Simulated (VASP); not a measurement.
## Ti: single point with PBE

The system is Ti.

```
Ti
1.0
     4.48750    0.00000    0.00000
    -2.24375    3.88629    0.00000
     0.00000    0.00000    3.05830
Ti
3
Direct
  0.00000 0.00000 0.00000
  0.33333 0.66667 0.50000
  0.66667 0.33333 0.50000
```

This isn't the form of Ti at room conditions, which is hcp.

```json
{
  "Program": "VASP 6.6.1",
  "Task": "single point",
  "Functional": "PBE",
  "Potentials or basis": "VASP PAW PBE potentials, release 64 (Ti_sv)",
  "Cutoff": "520 eV",
  "k mesh": "12 × 12 × 14",
  "Occupations": "gaussian, width 0.15 eV",
  "Spin": "no spin polarisation",
  "Dipole correction": "no",
  "Further INCAR settings": "ALGO = Fast; EDIFF = 1e-06; NBANDS = 25"
}
```

```json
{
 "Pressure": "-3.8 GPa",
 "Band gap on the k mesh": "zero (bands 18 and 19 overlap by 0.58 eV)"
}
```

Stress tensor (GPa, compression positive):
```
  1.20   0.00   0.00
  0.00   1.20   0.00
  0.00   0.00 -13.85
```

Levels at points of the mesh, in eV from the Fermi level:
| k point | band 14 | band 15 | band 16 | band 17 | band 18 | band 19 | band 20 | band 21 | band 22 | band 23 |
| --- | --- | --- | --- | --- | --- | --- | --- | --- | --- | --- |
| (0.00, 0.00, 0.00) | -1.98 | -0.60 | -0.60 | -0.49 | -0.49 | 0.46 | 1.11 | 1.22 | 1.27 | 1.29 |
| (0.50, 0.00, 0.00) | -3.42 | -2.52 | -0.42 | -0.20 | -0.17 | 0.24 | 0.29 | 0.89 | 1.27 | 1.41 |
| (0.00, 0.00, 0.50) | -2.21 | -1.98 | -1.98 | -1.58 | -1.58 | 1.06 | 1.06 | 1.32 | 1.32 | 2.84 |
| (0.50, 0.00, 0.50) | -2.13 | -1.51 | -1.13 | -1.03 | -0.81 | 0.41 | 0.61 | 0.62 | 0.89 | 2.09 |

Wall time 4.3 min on 1 thread of Intel(R) Xeon(R) 6975P-C (Granite Rapids), with other jobs on the host, peak memory 0.28 GiB.

Caveat: the stress differs along the axes, from -14 to 1 GPa.
